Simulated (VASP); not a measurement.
Write the native input for VASP 6.6.1 that does the following.

| Property | Result |
| --- | --- |
| Task | single point |
| Functional | PBE |
| Potentials or basis | VASP PAW PBE potentials, release 64 (In_d, Si, S) |
| Cutoff | 500 eV |
| k mesh | 3 × 3 × 3 |
| Occupations | gaussian, width 0.15 eV |
| Spin | no spin polarisation |
| Dipole correction | no |
| Further INCAR settings | ALGO = Normal; EDIFF = 1e-06; NBANDS = 40 |

The structure of In2SiS5 lies in POSCAR:

```
In2SiS5
1.0
   -3.6191064166      3.6191064166      4.6504146269
    3.6191064166     -3.6191064166      4.6504146269
    3.6191064166      3.6191064166     -4.6504146269
In Si S
2 1 5
Direct
    0.9278833202      0.4278833202      0.5000000000
    0.4278833202      0.9278833202      0.5000000000
   -0.0158574112     -0.0158574112      0.0000000000
    0.7015771373      0.1346393627      0.0000000000
    0.1346393627      0.1346393627      0.4330622253
    0.7015771373      0.7015771373      0.5669377747
    0.1346393627      0.7015771373      0.0000000000
    0.2106557508      0.2106557508      0.0000000000
```

The cell was generated, and may not be a known phase.

The input as run:

INCAR

```
  PREC = Accurate
  ENCUT = 500
  EDIFF = 1E-6
  ISMEAR = 0
  SIGMA = 0.15
  LREAL = False
  LASPH = True
  NELM = 120
  ALGO = Normal
  ISIF = 2
  LWAVE = False
  LCHARG = False
  GGA = PE
  NBANDS = 40
  GGA_COMPAT = False
```

KPOINTS

```
Automatic mesh
0
Gamma
  3 3 3
```

Potentials or basis: VASP PAW PBE potentials, release 64 (In_d, Si, S).

Launch:

```console
$ cat potpaw_PBE.64/In_d/POTCAR potpaw_PBE.64/Si/POTCAR potpaw_PBE.64/S/POTCAR > POTCAR
$ mpirun -np 1 vasp_std > vasp.out
```

It gave:

| Quantity | Value |
| --- | --- |
| Pressure | -0.2 GPa |
| Largest force | 0.109 eV/Å |
| Band gap on the k mesh | zero (bands 30 and 31 overlap by 0.44 eV) |

Caveat: the k points lie up to 0.37 Å⁻¹ apart; semilocal functionals underestimate gaps, and a narrow one can read as zero; spin-orbit coupling is left out, which moves the levels of the heavy elements.

Wall time 90 s on 1 thread of Intel Xeon 8481C, with other jobs on the host, peak memory 0.36 GiB.
